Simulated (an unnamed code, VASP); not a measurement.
**LaGe12Pt4: VASP beside the unnamed code**

```
La Ge Pt
1.0
    -4.27587    4.27587    4.27587
     4.27587   -4.27587    4.27587
     4.27587    4.27587   -4.27587
La Ge Pt
1 12 4
Direct
  0.00000 0.00000 0.00000
  0.35452 0.20425 0.84973
  0.64548 0.79575 0.15027
  0.64548 0.49520 0.84973
  0.35452 0.50480 0.15027
  0.20425 0.84973 0.35452
  0.79575 0.15027 0.64548
  0.49520 0.84973 0.64548
  0.50480 0.15027 0.35452
  0.84973 0.35452 0.20425
  0.15027 0.64548 0.79575
  0.84973 0.64548 0.49520
  0.15027 0.35452 0.50480
  0.00000 0.00000 0.50000
  0.50000 0.00000 0.00000
  0.00000 0.50000 0.00000
  0.50000 0.50000 0.50000
```

Alike in both runs: functional LDA; k mesh 6 × 6 × 6; occupations gaussian, width 0.1 eV; no spin polarisation.

The unnamed code relaxed the structure, and its values are those at the end. VASP's run is a single point on that final structure, the one shown.

|  | VASP | unnamed code |
| --- | --- | --- |
| version | VASP 6.6.1 | unnamed code |
| potentials or method | VASP PAW LDA potentials, release 64 (La, Ge_d, Pt) | scalar-relativistic, plane waves, PAW |
| plane-wave cutoff (eV) | 500 | 420 |
| valence electrons in the cell | 219 | 251 |

|  | VASP | unnamed code | unnamed code less VASP |
| --- | --- | --- | --- |
| gap on the k mesh at the Fermi level (eV) | none | none | - |
| pressure (GPa) | 0.3 | 0.0 | -0.33 |
| rms of the force components (eV/Å) | 0.009 | 0.000 | -0.0090 |

LDA's correlation is that of Perdew and Zunger in VASP and of Perdew and Wang (1992) in the unnamed code. A gap of «none» marks a metal or a gap that the smearing closes. VASP's potentials hold 219 valence electrons a cell and the unnamed code's 251, so a difference there can come from the potentials and not from the codes.

Spin-orbit coupling is off throughout.

Run times:

|  | VASP | unnamed code |
| --- | --- | --- |
| wall time | not given | 79 s |
| run on | 1 core | 4 threads |
| processor | Intel Xeon Platinum 8259CL (Skylake/Cascade Lake) | Intel Xeon Platinum 8488C (Sapphire Rapids) |
| launch command | `mpirun -np 1 vasp_std > vasp.out` | `dft run input.yaml --threads 4 --pin off --max-ram 10240MiB --backend cpu --events-out ev --progress --plain --runs-dir out` |

Each time is that of a single run on a host shared with other jobs, which can slow it. The unnamed code's time covers its whole relaxation, of 6 steps. The unnamed code was a development build.
